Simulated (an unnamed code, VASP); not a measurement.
**Rh in VASP and in the unnamed code**

Contents of INCAR:

```
SYSTEM = Rh
ALGO = Fast ; EDIFF = 1E-6
ENCUT = 520 ; GGA = PE
ISIF = 2 ; ISMEAR = 0
LASPH = .True. ; LCHARG = .True.
LELF = .True. ; LREAL = .False.
LVHAR = .True. ; LWAVE = .False.
NBANDS = 14 ; NELM = 80
PREC = Accurate ; SIGMA = 0.15
```

File KPOINTS:

```
k-points
0
Gamma
  22 22 22
  0 0 0
```

File POSCAR:

```
Rh
1.0
    0.0000000000      1.9966275000      1.8064725000
    1.9966275000      0.0000000000      1.8064725000
    1.9966275000      1.9966275000      0.0000000000
Rh
1
Direct
    0.0000000000      0.0000000000      0.0000000000
```

Input for the unnamed code:

```yaml
crystal:
  lattice:
    - [0.0, 1.9966275, 1.8064725]
    - [1.9966275, 0.0, 1.8064725]
    - [1.9966275, 1.9966275, 0.0]
  atoms:
    - { symbol: Rh, position: [0.0, 0.0, 0.0] }
basis:
  ecutwfc: 420
kpoints:
  mp_grid: { grid: [22, 22, 22] }
hamiltonian:
  xc: pbe
scf:
  occupations: { method: gaussian, width: 0.15 }
output:
  forces: true
  stress: true
  eigenvalues: true
```

Change from the starting cell: strain +0.050 along x and y, -0.050 along z, atoms carried along.

Alike in both runs: task single point; functional PBE; k mesh 22 × 22 × 22; occupations gaussian, width 0.15 eV; no spin polarisation.

```csv
,VASP,unnamed code
version,VASP 6.6.1,unnamed code
potentials or method,"VASP PAW PBE potentials, release 64 (Rh_pv)","scalar-relativistic, plane waves, PAW"
plane-wave cutoff (eV),520,420
valence electrons in the cell,15,17
```

|  | VASP | unnamed code | unnamed code less VASP |
| --- | --- | --- | --- |
| gap on the k mesh at the Fermi level (eV) | none | none | - |
| pressure (GPa) | -4.8 | -4.7 | +0.08 |
| traceless stress, the component that is largest in VASP (GPa) | 12.31 | 12.34 | +0.032 |

A gap of «none» marks a metal or a gap that the smearing closes. VASP's potentials hold 15 valence electrons a cell and the unnamed code's 17, so a difference there can come from the potentials and not from the codes.

Cost of the runs:

- unnamed code: 5.5 s of wall time on 1 thread of an Intel Xeon Platinum 8488C (Sapphire Rapids), started by `dft run input.yaml --threads 1 --pin off --max-ram 2560MiB --backend cpu --events-out ev --progress --plain --runs-dir out`.

Each time is that of a single run on a shared host, so it is rough. A run may also have computed things that aren't shown. The unnamed code was a development build. These times show the scale of the cost.
